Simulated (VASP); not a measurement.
# Ta3Ti (Im-3m) in VASP: notebook

The runs below take Ta3Ti through single point, with PBE.

Program: VASP 6.6.1. These are calculated values, not measurements. Logs are shortened: lines on timing, memory, paths and dates and some standing lists are left out, and cuts for length are marked.

**1. The cell of the first run**

The structure is cubic, space group Im-3m (No. 229). The conventional cell has a = 5.432 Å, b = 5.432 Å, c = 5.432 Å, α = 90.00°, β = 90.00°, γ = 90.00°. Within 3.6 Å of Ti (site symmetry m-3m) lie 6 Ta at 2.72 Å. Within 3.6 Å of Ta (site symmetry 4/mmm) lie 2 Ti at 2.72 Å and 4 Ta at 2.72 Å.

The cell was generated, and may not be a known phase.

**2. Single point, PBE, collinear spin**

INCAR reads:

```
  PREC = Accurate
  ENCUT = 500
  EDIFF = 1E-6
  ISMEAR = 0
  SIGMA = 0.1
  LREAL = F
  LASPH = T
  NELM = 200
  ALGO = Normal
  ISIF = 2
  LWAVE = F
  LCHARG = F
  ISPIN = 2
  MAGMOM = 1 0 0 0
  LORBIT = 11
  LMAXMIX = 4
  GGA = PE
  NBANDS = 34
  GGA_COMPAT = F
```

KPOINTS reads:

```
regular mesh
0
Gamma
  4 4 4
```

POSCAR reads:

```
Ta3Ti
1.0
   -2.7160283647      2.7160283647      2.7160283647
    2.7160283647     -2.7160283647      2.7160283647
    2.7160283647      2.7160283647     -2.7160283647
Ti Ta
1 3
Direct
    0.0000000000      0.0000000000      0.0000000000
    0.0000000000      0.5000000000      0.5000000000
    0.5000000000      0.0000000000      0.5000000000
    0.5000000000      0.5000000000      0.0000000000
```

Potentials or basis: VASP PAW PBE potentials, release 64 (Ti_sv, Ta_pv).

Launch:

```console
$ cat potpaw_PBE.64/Ti_sv/POTCAR potpaw_PBE.64/Ta_pv/POTCAR > POTCAR
$ mpirun -np 1 vasp_std > vasp.out
```

OUTCAR:

```text
PREC = Accurate
   ENCUT = 500
   EDIFF = 1E-6
   ISMEAR = 0
   LREAL = F
   LASPH = T
   NELM = 200
   ISIF = 2
   ISPIN = 2
   LORBIT = 11
   GGA = PE

 ion  position               nearest neighbor table
   1  0.000  0.000  0.000-   2 2.72   3 2.72   4 2.72   2 2.72   3 2.72   4 2.72
   2  0.000  0.500  0.500-   1 2.72   3 2.72   4 2.72   1 2.72   4 2.72   3 2.72
   3  0.500  0.000  0.500-   1 2.72   2 2.72   4 2.72   4 2.72   1 2.72   2 2.72
   4  0.500  0.500  0.000-   1 2.72   2 2.72   3 2.72   3 2.72   2 2.72   1 2.72

  LATTYP: Found a body centered cubic cell.
 ALAT       =     5.4320567294

  Lattice vectors:

 A1 = (  -2.7160283647,   2.7160283647,   2.7160283647)
 A2 = (   2.7160283647,  -2.7160283647,   2.7160283647)
 A3 = (   2.7160283647,   2.7160283647,  -2.7160283647)

Analysis of symmetry for initial positions (statically):
=====================================================================
 Subroutine PRICEL returns:
 Original cell was already a primitive cell.

 Routine SETGRP: Setting up the symmetry group for a
 body centered cubic supercell.

 Subroutine GETGRP returns: Found 48 space group operations
 (whereof 48 operations were pure point group operations)
 out of a pool of 48 trial point group operations.

The static configuration has the point symmetry O_h .

Analysis of symmetry for dynamics (positions and initial velocities):
=====================================================================
 Subroutine PRICEL returns:
 Original cell was already a primitive cell.

 Routine SETGRP: Setting up the symmetry group for a
 body centered cubic supercell.

 Subroutine GETGRP returns: Found 48 space group operations
 (whereof 48 operations were pure point group operations)
 out of a pool of 48 trial point group operations.

The dynamic configuration has the point symmetry O_h .

Analysis of structural, dynamic, and magnetic symmetry:
=====================================================================
 Subroutine PRICEL returns:
 Original cell was already a primitive cell.

 Routine SETGRP: Setting up the symmetry group for a
 body centered cubic supercell.

 Subroutine GETGRP returns: Found 48 space group operations
 (whereof 48 operations were pure point group operations)
 out of a pool of 48 trial point group operations.

The overall configuration has the point symmetry O_h .

 Subroutine INISYM returns: Found 48 space group operations
 (whereof 48 operations are pure point group operations),
 and found     1 'primitive' translations

----------------------------------------------------------------------------------------

                                     Primitive cell

  volume of cell :      80.1425

  direct lattice vectors                    reciprocal lattice vectors
    -2.716028365  2.716028365  2.716028365     0.000000000  0.184092334  0.184092334
     2.716028365 -2.716028365  2.716028365     0.184092334  0.000000000  0.184092334
     2.716028365  2.716028365 -2.716028365     0.184092334  0.184092334  0.000000000

  length of vectors
     4.704299122  4.704299122  4.704299122     0.260345875  0.260345875  0.260345875

  position of ions in fractional coordinates (direct lattice)
     0.000000000  0.000000000  0.000000000
     0.000000000  0.500000000  0.500000000
     0.500000000  0.000000000  0.500000000
     0.500000000  0.500000000  0.000000000

  ion indices of the primitive-cell ions
   primitive index   ion index
                 1           1
                 2           2
                 3           3
                 4           4

----------------------------------------------------------------------------------------

 KPOINTS: regular mesh

Automatic generation of k-mesh.
 Grid dimensions read from file:
 generate k-points for:    4    4    4

 Generating k-lattice:

  Cartesian coordinates                     Fractional coordinates (reciprocal lattice)
     0.000000000  0.046023083  0.046023083     0.250000000  0.000000000  0.000000000
     0.046023083  0.000000000  0.046023083     0.000000000  0.250000000  0.000000000
     0.046023083  0.046023083  0.000000000     0.000000000  0.000000000  0.250000000

  Length of vectors
     0.065086469  0.065086469  0.065086469

  Shift w.r.t. Gamma in fractional coordinates (k-lattice)
     0.000000000  0.000000000  0.000000000

 Subroutine IBZKPT returns following result:
 ===========================================

 Found      8 irreducible k-points:

 Following reciprocal coordinates:
            Coordinates               Weight
  0.000000  0.000000  0.000000      1.000000
  0.250000  0.000000  0.000000     12.000000
  0.500000  0.000000  0.000000      6.000000
  0.250000  0.250000  0.000000     24.000000
  0.250000  0.250000  0.250000      2.000000
 -0.250000  0.250000  0.250000      6.000000
  0.500000  0.500000  0.250000     12.000000
  0.500000  0.500000  0.500000      1.000000
   k-points           NKPTS =      8   k-points in BZ     NKDIM =      8   number of bands    NBANDS=     34
   number of dos      NEDOS =    301   number of ions     NIONS =      4
   total plane-waves  NPLWV =  46656
   dimension x,y,z NGX =    36 NGY =   36 NGZ =   36
   dimension x,y,z NGXF=    72 NGYF=   72 NGZF=   72
   ions per type =               1   3
   NGX,Y,Z   is equivalent  to a cutoff of  12.72, 12.72, 12.72 a.u.
   NGXF,Y,Z  is equivalent  to a cutoff of  25.44, 25.44, 25.44 a.u.
 SYSTEM =  unknown system
   PREC   = accura    normal or accurate (medium, high low for compatibility)
   ISTART =      0    job   : 0-new  1-cont  2-samecut
   ICHARG =      2    charge: 1-file 2-atom 10-const
   ISPIN  =      2    spin polarized calculation?
   LNONCOLLINEAR =      F non collinear calculations
   LSORBIT =      F    spin-orbit coupling
   LASPH  =      T    aspherical Exc in radial PAW
   ENCUT  =  500.0 eV  36.75 Ry    6.06 a.u.   8.58  8.58  8.58*2*pi/ulx,y,z
   NELM   =    200;   NELMIN=  2; NELMDL= -5     # of ELM steps
   EDIFF  = 0.1E-05   stopping-criterion for ELM
   LREAL  =      F    real-space projection
   EDIFFG = 0.1E-04   stopping-criterion for IOM
   NSW    =      0    number of steps for IOM
   IBRION =     -1    ionic relax: 0-MD 1-quasi-New 2-CG
   NFREE  =      0    steps in history (QN), initial steepest desc. (CG)
   ISIF   =      2    stress and relaxation
   ISYM   =      2    0-nonsym 1-usesym 2-fastsym
   POTIM  = 0.5000    time-step for ionic-motion
   TEBEG  =    0.0;   TEEND  =   0.0 temperature during run
   PSTRESS=    0.0 pullay stress
   NELECT =      45.0000    total number of electrons
   NUPDOWN=      -1.0000    fix difference up-down
   EMIN   =  10.00;   EMAX   =-10.00  energy-range for DOS
   EFERMI =   0.00;   METHOD = LEGACY
   ISMEAR =     0;   SIGMA  =   0.10  broadening in eV -4-tet -1-fermi 0-gaus
   EFERMI_NEDOS =   21; number of points for ismear=-14 and -15
   IALGO  =     38    algorithm
   IMIX   =      4    mixing-type and parameters
     AMIX     =   0.40;   BMIX     =  1.00
     AMIX_MAG =   1.60;   BMIX_MAG =  1.00
  volume/ion in A,a.u.               =      20.04       135.21
  Fermi-wavevector in a.u.,A,eV,Ry     =   1.350594  2.552252 24.818431  1.824103
  Thomas-Fermi vector in A             =   2.478085
   LORBIT       =     11    0 simple, 1 ext, 2 COOP (PROOUT), +10 PAW based schemes
   GGA     = PE    functional components
   LHFCALC =     F    Hartree Fock is set to
   AEXX    =    0.0000 exact exchange contribution
   IVDW    =     0    specifies the selected vdW correction
   LEPSILON=     F    determine dielectric tensor
   LRPA    =     F    only Hartree local field effects (RPA)
 spin polarized calculation
 Gauss-broadening in eV      SIGMA  =   0.10
  energy-cutoff  :      500.00
  volume of cell :       80.14
 maximum number of plane-waves:      2093
 NGX is ok and might be reduce to    36

 number of electron      45.0000005 magnetization      -0.0022060

 number of electron      45.0000005 magnetization       0.0001197

 Free energy of the ion-electron system (eV)
  ---------------------------------------------------
  ext. energy  EPLUGINS =         0.00000000
  ---------------------------------------------------
  free energy    TOTEN  =       -39.04591359 eV

  energy without entropy =      -39.01303514  energy(sigma->0) =      -39.02947436

 E-fermi :   5.1439     XC(G=0): -11.6718

 val. band max:        5.1126701616   @ k =   0.5000   0.5000   0.5000
 cond. band min:       5.1698768021   @ k =   0.5000   0.0000   0.0000
 fundamental gap:      0.0572066405
 Fermi energy:         5.1439235461

 spin component 1

 k-point     1 :       0.0000    0.0000    0.0000
  band No.  band energies     occupation
      1     -51.0811      1.00000
      2     -29.3931      1.00000
      3     -29.3931      1.00000
      4     -29.3931      1.00000
      5     -28.8786      1.00000
      6     -28.8786      1.00000
[... 26 lines left out ...]
     33      10.5515      0.00000
     34      10.5516      0.00000
[... 227 lines left out ...]
      3     -29.4372      1.00000
      4     -29.4372      1.00000
      5     -28.8425      1.00000
      6     -28.8425      1.00000
[... 26 lines left out ...]
     33      11.0239      0.00000
     34      11.0239      0.00000
 Fermi energy:         5.1439235461

 spin component 2

 k-point     1 :       0.0000    0.0000    0.0000
  band No.  band energies     occupation
      1     -51.0812      1.00000
      2     -29.3931      1.00000
      3     -29.3931      1.00000
      4     -29.3931      1.00000
      5     -28.8786      1.00000
      6     -28.8786      1.00000
[... 26 lines left out ...]
     33      10.5515      0.00000
     34      10.5516      0.00000
[... 228 lines left out ...]
      4     -29.4372      1.00000
      5     -28.8425      1.00000
      6     -28.8425      1.00000
[... 26 lines left out ...]
     33      11.0239      0.00000
     34      11.0239      0.00000

------------------------ aborting loop because EDIFF is reached ----------------------------------------

  FORCE on cell =-STRESS in cart. coord.  units (eV):
  Direction    XX          YY          ZZ          XY          YZ          ZX
  --------------------------------------------------------------------------------------
  -------------------------------------------------------------------------------------
  Total       -0.0609932     -0.0609932     -0.0609932      0.0000000     -0.0000000      0.0000000
  in kB       -1.2193521     -1.2193521     -1.2193521      0.0000000     -0.0000000      0.0000000
  external PRESSURE =      -1.2193521 kB  Pullay stress =       0.0000000 kB

 VOLUME and BASIS-vectors are now :
 -----------------------------------------------------------------------------
  energy-cutoff  :      500.00
  volume of cell :       80.14
      direct lattice vectors                 reciprocal lattice vectors
    -2.716028365  2.716028365  2.716028365     0.000000000  0.184092334  0.184092334
     2.716028365 -2.716028365  2.716028365     0.184092334  0.000000000  0.184092334
     2.716028365  2.716028365 -2.716028365     0.184092334  0.184092334  0.000000000

 POSITION                                       TOTAL-FORCE (eV/Angst)
 -----------------------------------------------------------------------------------
      0.00000      0.00000      0.00000        -0.000000      0.000000     -0.000000
      2.71603      0.00000      0.00000         0.000000      0.000000      0.000000
      0.00000      2.71603      0.00000        -0.000000     -0.000000     -0.000000
      0.00000      0.00000      2.71603         0.000000     -0.000000     -0.000000
 -----------------------------------------------------------------------------------
    total drift:                                0.000000      0.000000     -0.000000

  FREE ENERGIE OF THE ION-ELECTRON SYSTEM (eV)
  ---------------------------------------------------
  free  energy   TOTEN  =       -39.0459135876 eV

  energy  without entropy=      -39.0130351380  energy(sigma->0) =      -39.02947436

 total charge

# of ion       s       p       d       tot
------------------------------------------
    1        2.259   6.103   2.015  10.376
    2        0.421   6.082   2.457   8.960
    3        0.421   6.082   2.457   8.960
    4        0.421   6.082   2.457   8.960
--------------------------------------------------
tot          3.521  24.348   9.387  37.256

 magnetization (x)

# of ion       s       p       d       tot
------------------------------------------
    1        0.000   0.000   0.000   0.000
    2       -0.000   0.000   0.000   0.000
    3       -0.000   0.000   0.000   0.000
    4       -0.000   0.000   0.000   0.000
--------------------------------------------------
tot          0.000   0.000   0.000   0.000
```

Run time: 47 s. Hardware: 1 thread of Intel Xeon (Emerald Rapids), shared host; peak memory 0.25 GiB.

What came out:

- Free energy: -39.0459 eV
- Pressure: -0.1 GPa
- Net moment: 0.00 μB per cell
- Valence electrons inside the program's atomic spheres: Ti 10.38; Ta 8.96

Levels at points of the mesh, in eV from the Fermi level:
Spin up:
```
           k point  band 20  band 21  band 22  band 23  band 24  band 25
(0.00, 0.00, 0.00)    -1.00    -0.81    -0.81     2.71     2.71     2.71
(0.50, 0.00, 0.00)    -0.47    -0.31     0.03     0.13     0.25     0.53
(0.50, 0.50, 0.50)    -1.79    -0.97    -0.97    -0.03    -0.03    -0.03
```
Spin down:
| k point | band 18 | band 19 | band 20 | band 21 | band 22 | band 23 | band 24 | band 25 | band 26 | band 27 |
| --- | --- | --- | --- | --- | --- | --- | --- | --- | --- | --- |
| (0.00, 0.00, 0.00) | -2.42 | -2.42 | -1.00 | -0.81 | -0.81 | 2.71 | 2.71 | 2.71 | 3.29 | 3.29 |
| (0.50, 0.00, 0.00) | -1.53 | -0.80 | -0.47 | -0.31 | 0.03 | 0.13 | 0.25 | 0.53 | 1.62 | 1.64 |
| (0.50, 0.50, 0.50) | -2.01 | -2.01 | -1.79 | -0.97 | -0.97 | -0.03 | -0.03 | -0.03 | 2.21 | 2.21 |

Caveat: the k points lie up to 0.41 Å⁻¹ apart; spin-orbit coupling is left out, which moves the levels of the heavy elements.

**3. Single point, PBE**

This run uses another cell than the first one, of 20.11 Å³/atom.

INCAR reads:

```
ALGO = Normal
EDIFF = 1E-6
ENCUT = 500
GGA = PE
GGA_COMPAT = F
ISIF = 2
ISMEAR = 0
LASPH = T
LCHARG = F
LREAL = F
LWAVE = F
NBANDS = 30
NELM = 120
PREC = Accurate
SIGMA = 0.1
```

KPOINTS reads:

```
k-points
0
Gamma
  12 12 12
```

POSCAR reads:

```
Ta3Ti
1.0
   -2.7194476980      2.7194476980      2.7194476980
    2.7194476980     -2.7194476980      2.7194476980
    2.7194476980      2.7194476980     -2.7194476980
Ti Ta
1 3
Direct
    0.0000000000      0.0000000000      0.0000000000
    0.0000000000      0.5000000000      0.5000000000
    0.5000000000      0.0000000000      0.5000000000
    0.5000000000      0.5000000000      0.0000000000
```

Potentials or basis: VASP PAW PBE potentials, release 64 (Ti_sv, Ta_pv).

Launch:

```console
$ cat potpaw_PBE.64/Ti_sv/POTCAR potpaw_PBE.64/Ta_pv/POTCAR > POTCAR
$ mpirun -np 1 vasp_std > vasp.out
```

It took 2.1 min on 1 thread of Intel Xeon (Emerald Rapids), shared host; peak memory 0.3 GiB.

The run converged. Its results:

```
Free energy            : -38.9724 eV
Pressure               : 0.0 GPa
Band gap on the k mesh : zero (an odd number of electrons rules out a gap without spin polarisation)
```

Levels at points of the mesh, in eV from the Fermi level:
```
           k point  band 18  band 19  band 20  band 21  band 22  band 23  band 24  band 25  band 26  band 27
(0.00, 0.00, 0.00)    -2.35    -2.35    -0.98    -0.83    -0.83     2.65     2.65     2.65     3.31     3.31
(0.50, 0.00, 0.00)    -1.47    -0.82    -0.41    -0.29     0.01     0.14     0.28     0.54     1.59     1.66
(0.50, 0.50, 0.50)    -1.97    -1.97    -1.70    -1.00    -1.00    -0.02    -0.02    -0.02     2.17     2.17
```

Caveat: spin-orbit coupling is left out, which moves the levels of the heavy elements.

The gap in the log of VASP goes by the Fermi energy; the results here count the filled bands.